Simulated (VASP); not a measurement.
Runs of VASP 6.6.1 on CsCl. The structure is that of space group Fm-3m (No. 225), or close to it. The cells are those of the table. 

```csv
task,cell,cutoff (eV),gap on the mesh (eV),pressure (GPa)
single point,"a = 4.880 Å, angles 60.0°, 2 atoms",500,5.03,1.1
single point,"a = 5.045 Å, angles 60.0°, 2 atoms",500,4.76,-0.3
electric field gradients,"a = 5.045 Å, angles 60.0°, 2 atoms",400,4.76,-0.3
single point,"a = 4.922 Å, angles 60.0°, 2 atoms",500,4.97,0.7
single point,"a = 5.005 Å, angles 60.0°, 2 atoms",500,4.83,(a)
electric field gradients,"a = 4.922 Å, angles 60.0°, 2 atoms",400,4.97,0.7
electric field gradients,"a = 4.964 Å, angles 60.0°, 2 atoms",400,4.90,0.3
electric field gradients,"a = 4.880 Å, angles 60.0°, 2 atoms",400,5.03,1.1
```

Alike in all rows: level PBE; potentials or basis VASP PAW PBE potentials, release 64 (Cs_sv, Cl); no spin polarisation; k mesh 6 × 6 × 6; smearing fermi-dirac 0.02 eV.

Q: Estimate the missing entries.

A: (a) 0.0.

Caveats: spin-orbit coupling is left out, which moves the levels of the heavy elements.

A k mesh can miss the band edges, and the runs leave out spin-orbit coupling on Cs.

Time and hardware: 8 timed runs behind this (inputs of 2 atoms) took 24 to 46 s of wall time each (median 30 s), on one MPI rank of Intel Xeon 8259CL. Launch command: `mpirun -np 1 vasp_std > vasp.out`. The hosts were shared, so the times are rough.
